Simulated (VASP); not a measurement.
Here is a VASP 6.6.1 calculation.

INCAR

```
ALGO     = Normal         # electronic algorithm
EDIFF    = 1E-6           # SCF threshold, eV
ENCUT    = 600            # plane-wave cutoff, eV
GGA      = CA             # functional
GGA_COMPAT= F            
ISIF     = 2              # what is computed and relaxed
ISMEAR   = -1             # smearing method
LASPH    = T              # aspherical terms in the spheres
LCHARG   = F              # write CHGCAR
LMAXMIX  = 6              # l up to which the mixer works
LREAL    = F              # projectors in reciprocal space
LWAVE    = F              # write WAVECAR
NBANDS   = 22             # bands
NELM     = 200            # most SCF steps
PREC     = Accurate       # precision mode
SIGMA    = 0.1            # smearing width, eV
```

Contents of KPOINTS:

```
k-points
0
Gamma
  7 7 6
```

The input POSCAR:

```
YbB2
1.0
    3.2503000000      0.0000000000      0.0000000000
   -1.6251500000      2.8148423700      0.0000000000
    0.0000000000      0.0000000000      3.7315000000
Yb B
1 2
Direct
    0.0000000000      0.0000000000      0.0000000000
    0.3333333300      0.6666666700      0.5000000000
    0.6666666700      0.3333333300      0.5000000000
```

Potentials or basis: VASP PAW PBE potentials, release 64 (Yb, B).

Command:

```bash
$ cat potpaw_PBE.64/Yb/POTCAR potpaw_PBE.64/B/POTCAR > POTCAR
$ mpirun -np 1 vasp_std > vasp.out
```

Task: What does it give for the band gap on the k mesh?

Result: Zero (bands 15 and 16 overlap by 1.33 eV).

Task: Estimate the pressure.

Result: -6.1 GPa.

Stress tensor (GPa, compression positive):
```
-8.72  0.00  0.00
 0.00 -8.72  0.00
 0.00  0.00 -0.80
```

Caveat: the stress differs along the axes, from -9 to -1 GPa; the PAW data sets were made with another functional, which shifts forces and pressure a little; spin-orbit coupling is left out, which moves the levels of the heavy elements. Spin polarisation is off, so any magnetic state and its effect on volume and gap are missing.

Run time: the LDA single point behind this (3 atoms in its input) took 89 s of wall time on one MPI rank of Intel Xeon 8481C. The host was shared, so the time is rough.
